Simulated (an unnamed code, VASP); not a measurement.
## Two plane-wave programs on SnBi2O5

```
CELL_PARAMETERS angstrom
-1.89350 1.89350 8.55311
1.89350 -1.89350 8.55311
1.89350 1.89350 -8.55311
ATOMIC_POSITIONS crystal
Sn 0.00000 0.00000 0.00000
Bi 0.34343 0.34343 0.00000
Bi 0.65657 0.65657 0.00000
O 0.25000 0.75000 0.50000
O 0.91078 0.41078 0.50000
O 0.43792 0.93792 0.50000
O 0.58922 0.08922 0.50000
O 0.06208 0.56208 0.50000
```

Alike in both runs: functional PBE; k mesh 10 × 10 × 10; occupations gaussian, width 0.02 eV; no spin polarisation.

The unnamed code relaxed the structure, and its values are those at the end. VASP's run is a single point on that final structure, the one shown.

|  | VASP | unnamed code |
| --- | --- | --- |
| version | VASP 6.6.1 | unnamed code |
| potentials or method | VASP PAW PBE potentials, release 64 (Sn_d, Bi_d, O) | scalar-relativistic, plane waves, PAW |
| plane-wave cutoff (eV) | 520 | 420 |
| valence electrons in the cell | 74 | 74 |

```csv
,VASP,unnamed code,unnamed code less VASP
gap on the k mesh at the Fermi level (eV),0.80,0.80,-0.003
least direct gap on the mesh (eV),1.13,1.13,-0.005
pressure (GPa),0.2,0.0,-0.17
rms of the force components (eV/Å),0.015,0.001,-0.0137
```

The functional is the same, so the differences come from potentials, cutoffs and numerics.

Neither program's run includes spin-orbit coupling.

How long it took:

|  | unnamed code | VASP |
| --- | --- | --- |
| wall time | 110 s | not given |
| run on | 1 thread | 1 core |
| processor | Intel Xeon 6975P-C (Granite Rapids) | Intel Xeon 8259CL |
| launch command | `dft run input.yaml --threads 1 --pin off --max-ram 2560MiB --backend cpu --events-out ev --progress --plain --runs-dir out` | `mpirun -np 1 vasp_std > vasp.out` |

Each run was timed once on a host shared with other jobs, which can slow it. The unnamed code's time covers its whole relaxation, of 4 steps. The unnamed code was a development build.
